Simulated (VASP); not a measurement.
Wanted: the native input for a VASP 6.6.1 run.

* Task: single point
* Functional: PBE
* Potentials or basis: VASP PAW PBE potentials, release 64 (Zn, O_h)
* Cutoff: 1000 eV
* k mesh: 2 × 2 × 2, shifted
* Occupations: gaussian, width 0.1 eV
* Spin: no spin polarisation
* Dipole correction: no
* Further INCAR settings: ALGO = Normal; EDIFF = 1e-06; NBANDS = 76; ISYM = 0

The structure of ZnO lies in POSCAR:

```
ZnO
1.0
    5.9495658203      0.1639567124     -0.7587825882
    0.1552680400      5.6388157573     -0.1235830540
   -0.7432378558     -0.1170522022      5.7220770599
Zn O
7 7
Direct
    0.4500418474      1.0231116799      0.7285340648
    0.3516556148      0.5794856096      0.4651643473
    0.2175527458      0.5323325413      0.9035156371
   -0.0746176798      0.4831695075      0.5304348906
    0.5996179311      0.1490713582      0.2732948042
    0.7911161107      0.5904672944      1.0187729668
    0.1259581472      0.0735147014      0.1768545299
    0.7194562936      0.9037799916      0.5119227574
    0.6405334428      0.6797437660      0.3688051931
    0.4839991305      0.6862217702      0.8176158713
    0.1111955962      0.7223667817      0.1805722762
    0.8611439169      0.2902459079      0.1993162704
    0.3378649449      0.1908631755     -0.0140798109
    0.3592207478      0.2318227165      0.4619340334
```

These files were run (other wordings do the same):

INCAR

```
SYSTEM = ZnO
ALGO     = Normal         ! electronic algorithm
EDIFF    = 1E-6           ! SCF threshold, eV
ENCUT    = 1000           ! plane-wave cutoff, eV
GGA      = PE             ! functional
GGA_COMPAT= .FALSE.      
ISIF     = 2              ! what is computed and relaxed
ISMEAR   = 0              ! smearing method
ISYM     = 0            
LASPH    = .TRUE.         ! aspherical terms in the spheres
LCHARG   = .TRUE.         ! write CHGCAR
LELF     = .TRUE.         ! ELF
LREAL    = .FALSE.        ! projectors in reciprocal space
LVHAR    = .TRUE.       
LWAVE    = .FALSE.        ! write WAVECAR
NBANDS   = 76             ! bands
NELM     = 120            ! most SCF steps
PREC     = Accurate       ! precision mode
SIGMA    = 0.1            ! smearing width, eV
```

KPOINTS

```
Automatic mesh
0
Gamma
  2 2 2
  0.5 0.5 0.5
```

Potentials or basis: VASP PAW PBE potentials, release 64 (Zn, O_h).

Run with:

```sh
$ cat potpaw_PBE.64/Zn/POTCAR potpaw_PBE.64/O_h/POTCAR > POTCAR
$ mpirun -np 1 vasp_std > vasp.out
```

It gave:

* Pressure: 0.8 GPa
* Largest force: 0.084 eV/Å
* Band gap on the k mesh: 1.95 eV

Caveat: the k points lie up to 0.56 Å⁻¹ apart; the atoms stand as in a frame of molecular dynamics.

Wall time 6.3 min on 1 thread of AMD EPYC 7R43 64-Core Processor (Zen 3), on a shared host, peak memory 0.49 GiB.
